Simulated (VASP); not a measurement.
Input of a VASP 6.6.1 run:

INCAR

```
SYSTEM = InAs
PREC     = Accurate       ! precision mode
ENCUT    = 400            ! plane-wave cutoff, eV
EDIFF    = 1E-6           ! SCF threshold, eV
ISMEAR   = 0              ! smearing method
SIGMA    = 0.01           ! smearing width, eV
LREAL    = .FALSE.        ! projectors in reciprocal space
LASPH    = .TRUE.         ! aspherical terms in the spheres
NELM     = 120            ! most SCF steps
ALGO     = Normal         ! electronic algorithm
ISIF     = 2              ! what is computed and relaxed
LWAVE    = .FALSE.        ! write WAVECAR
LCHARG   = .FALSE.        ! write CHGCAR
LDIPOL   = .TRUE.       
IDIPOL   = 3            
DIPOL    = 0.5 0.5 0.500
GGA      = PE             ! functional
IVDW     = 12             ! dispersion correction
NBANDS   = 16             ! bands
GGA_COMPAT= .FALSE.      
NELMDL   = -8
```

KPOINTS

```
Automatic mesh
0
G
  9 9 1
  0 0 0
```

POSCAR

```
InAs
1.0
    4.3420000000      0.0000000000      0.0000000000
   -2.1710000000      3.7602823032      0.0000000000
    0.0000000000      0.0000000000     28.0000000000
In As
1 1
Direct
    0.3333333333      0.6666666667      0.5179285714
    0.6666666667      0.3333333333      0.4820714286
```

Potentials or basis: VASP PAW PBE potentials, release 64 (In_d, As).

Launch:

```sh
$ cat potpaw_PBE.64/In_d/POTCAR potpaw_PBE.64/As/POTCAR > POTCAR
$ mpirun -np 1 vasp_std > vasp.out
```

(1) Predict the largest force.

(2) Estimate the dispersion energy per atom.

(3) Predict the band gap on the k mesh.

Answers

(1) 1.085 eV/Å.

(2) -0.132 eV.

(3) 0.82 eV (least direct gap 0.91 eV).

Caveat: spin-orbit coupling is left out, which moves the levels of the heavy elements.

Run time: the PBE+D3(BJ) single point behind this (2 atoms in its input) needed 65 s of wall time on one MPI rank of Intel Xeon 6975P-C (Granite Rapids). The host was shared, so the time is rough.
